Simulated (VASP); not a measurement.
TaAl5B: single point with PBE

The system is TaAl5B.

```
CELL_PARAMETERS angstrom
3.92265 0.00000 0.00000
0.00000 3.92265 0.00000
0.00000 0.00000 7.32691
ATOMIC_POSITIONS crystal
Ta 0.00000 0.00000 0.50000
Al 0.00000 0.50000 0.24150
Al 0.00000 0.50000 0.75850
Al 0.50000 0.00000 0.24150
Al 0.50000 0.00000 0.75850
Al 0.00000 0.00000 0.00000
B 0.50000 0.50000 0.00000
```

The cell was built from a structure type or drawn by symmetry, and may not be a known phase.

```yaml
Program: VASP 6.6.1
Task: single point
Functional: PBE
Potentials_or_basis: VASP PAW PBE potentials, release 64 (Ta_pv, Al, B)
Cutoff: 500 eV
k_mesh: 4 × 4 × 3
Occupations: gaussian, width 0.2 eV
Spin: no spin polarisation
```

```
Pressure               : 0.0 GPa
Largest force          : 0.006 eV/Å
Band gap on the k mesh : zero (an odd number of electrons rules out a gap without spin polarisation)
```

Forces in eV/Å, atoms in the order of the input:
```
Ta   0.000  0.000  0.000
Al   0.000  0.000  0.006
Al   0.000  0.000 -0.006
Al   0.000  0.000  0.006
Al   0.000  0.000 -0.006
Al   0.000  0.000  0.000
B    0.000  0.000  0.000
```

Levels at points of the mesh, in eV from the Fermi level:
```tsv
k point	band 10	band 11	band 12	band 13	band 14	band 15	band 16	band 17	band 18	band 19
(0.00, 0.00, 0.00)	-2.69	-1.95	-1.95	-0.69	-0.35	-0.34	0.48	1.35	1.98	1.98
(0.50, 0.00, 0.00)	-1.66	-1.62	-1.44	-1.26	-0.52	0.29	0.30	1.49	1.75	1.94
(0.50, 0.50, 0.00)	-4.40	-4.03	-2.56	-2.16	-2.16	-1.94	0.65	0.65	1.75	2.11
```

Run time: 18 s on 1 thread of Intel(R) Xeon(R) 6975P-C (Granite Rapids), on a shared host, peak memory 0.22 GiB.

Caveat: the k points lie up to 0.40 Å⁻¹ apart, too coarse for converged energies and pressures of a metal; spin-orbit coupling is left out, which moves the levels of the heavy elements.
